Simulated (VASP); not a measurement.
Mg: single point with r2SCAN

Mg:

```
CELL_PARAMETERS angstrom
3.17926 0.00000 0.00000
-1.58963 2.75332 0.00000
0.00000 0.00000 5.15689
ATOMIC_POSITIONS crystal
Mg 0.33333 0.66667 0.25000
Mg 0.66667 0.33333 0.75000
```

```json
{
 "Program": "VASP 6.6.1",
 "Task": "single point",
 "Functional": "r2SCAN",
 "Potentials or basis": "VASP PAW PBE potentials, release 64 (Mg)",
 "Cutoff": "520 eV",
 "k mesh": "11 × 11 × 6",
 "Occupations": "gaussian, width 0.03 eV",
 "Spin": "no spin polarisation"
}
```

```
Pressure               : -0.3 GPa
Band gap on the k mesh : zero (bands 2 and 3 overlap by 2.07 eV)
```

Levels at points of the mesh, in eV from the Fermi level:
| k point | band 1 | band 2 | band 3 | band 4 | band 5 |
| --- | --- | --- | --- | --- | --- |
| (0.00, 0.00, 0.00) | -7.43 | -1.90 | -1.15 | 11.83 | 11.83 |
| (0.00, 0.00, 0.50) | -5.93 | -5.93 | 5.49 | 5.49 | 12.59 |

It took 66 s on 1 thread of AMD EPYC 7R13 Processor (Zen 3) (shared host), peak memory 0.15 GiB.

Caveat: the PAW data sets were made with another functional, which shifts forces and pressure a little.
